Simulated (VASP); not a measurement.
Set up this calculation in VASP 6.6.1, as the native input.

| Property | Result |
| --- | --- |
| Task | single point |
| Functional | PBE |
| Potentials or basis | VASP PAW PBE potentials, release 64 (Sm_3, Ta_pv, Cl), 4f in core |
| Cutoff | 500 eV |
| k mesh | 4 × 4 × 2 |
| Occupations | gaussian, width 0.2 eV |
| Spin | no spin polarisation |
| Dipole correction | no |
| Mended | yes |
| Further INCAR settings | ALGO = Normal; EDIFF = 1e-06; NBANDS = 38 |

The structure of SmTa3Cl2 lies in POSCAR:

```
SmTa3Cl2
1.0
    4.8217183775     -0.0000000031      0.0000000000
   -2.4108591861      4.1757306063      0.0000000000
    0.0000000000      0.0000000000      9.6599135662
Sm Ta Cl
1 3 2
Direct
    0.0000000000      0.0000000000      0.5000000000
    0.3358444797      0.0000000000      0.0000000000
    0.0000000000      0.3358444797      0.0000000000
    0.6641555203      0.6641555203      0.0000000000
    0.0000000000      0.0000000000      0.2206346451
    0.0000000000      0.0000000000      0.7793653549
```

The cell was built from a structure type or drawn by symmetry, and may not be a known phase.

The input as run:

INCAR

```
PREC = Accurate
ENCUT = 500
EDIFF = 1E-6
ISMEAR = 0
SIGMA = 0.2
LREAL = False
LASPH = True
NELM = 200
ALGO = Normal
ISIF = 2
LWAVE = False
LCHARG = False
GGA = PE
NBANDS = 38
GGA_COMPAT = False
LMAXMIX = 6
```

KPOINTS

```
Automatic mesh
0
Gamma
  4 4 2
```

Potentials or basis: VASP PAW PBE potentials, release 64 (Sm_3, Ta_pv, Cl), 4f in core.

The run is started by

```sh
$ cat potpaw_PBE.64/Sm_3/POTCAR potpaw_PBE.64/Ta_pv/POTCAR potpaw_PBE.64/Cl/POTCAR > POTCAR
$ mpirun -np 1 vasp_std > vasp.out
```

It gave:

| Quantity | Value |
| --- | --- |
| Pressure | 0.1 GPa |
| Largest force | 0.041 eV/Å |
| Band gap on the k mesh | zero (bands 29 and 30 overlap by 0.66 eV) |

Caveat: the k points lie up to 0.38 Å⁻¹ apart, too coarse for converged energies and pressures of a metal; spin-orbit coupling is left out, which moves the levels of the heavy elements; the 4f electrons are frozen in the core, so they carry no moment and show no levels; the run has no spin polarisation.

It took 54 s on 1 thread of Intel(R) Xeon(R) Platinum 8259CL CPU @ 2.50GHz (Skylake/Cascade Lake), on a shared host, peak memory 0.31 GiB.
